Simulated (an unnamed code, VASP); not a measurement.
One calculation of Be3NbP, two programs

```
Be Nb P
1.0
     3.69688    0.00000    0.00000
     0.00000    3.69688    0.00000
     0.00000    0.00000    3.69688
Be Nb P
3 1 1
Direct
  0.00000 0.50000 0.50000
  0.50000 0.50000 0.00000
  0.50000 0.00000 0.50000
  0.00000 0.00000 0.00000
  0.50000 0.50000 0.50000
```

Change from the starting cell: species swapped into the AlFe3C type (Pm-3m, No. 221).

Alike in both runs: task relaxation of cell and atoms; functional PBE; k mesh 6 × 6 × 6; occupations gaussian, width 0.1 eV; no spin polarisation.

```csv
,VASP,unnamed code
version,VASP 6.6.1,unnamed code
potentials or method,"VASP PAW PBE potentials, release 64 (Be, Nb_sv, P), cutoff 600 eV","scalar-relativistic, plane waves, PAW"
valence electrons in the cell,24,24
```

|  | VASP | unnamed code | unnamed code less VASP |
| --- | --- | --- | --- |
| gap on the k mesh at the Fermi level, each at its own relaxed structure (eV) | none | none | - |
| relaxed volume (Å³/atom) | 12.86 | 12.87 | +0.015 |
| relaxed cell length with the largest relative difference (Å) | 4.006 | 4.008 | +0.0016 |

A gap of «none» marks a metal or a gap that the smearing closes.

Noted on VASP's run: the volume moved by over 15 %.

Run times:

- unnamed code: 11 s of wall time on 1 thread of an Arm Neoverse V1, started by `dft run input.yaml --threads 1 --pin off --max-ram 2048MiB --backend cpu --events-out ev --progress --plain --runs-dir out`.

Each time is that of a single run on a shared host, so it is rough. The unnamed code's time covers its whole relaxation, of 6 steps. The unnamed code was a development build. These times show the scale of the cost.
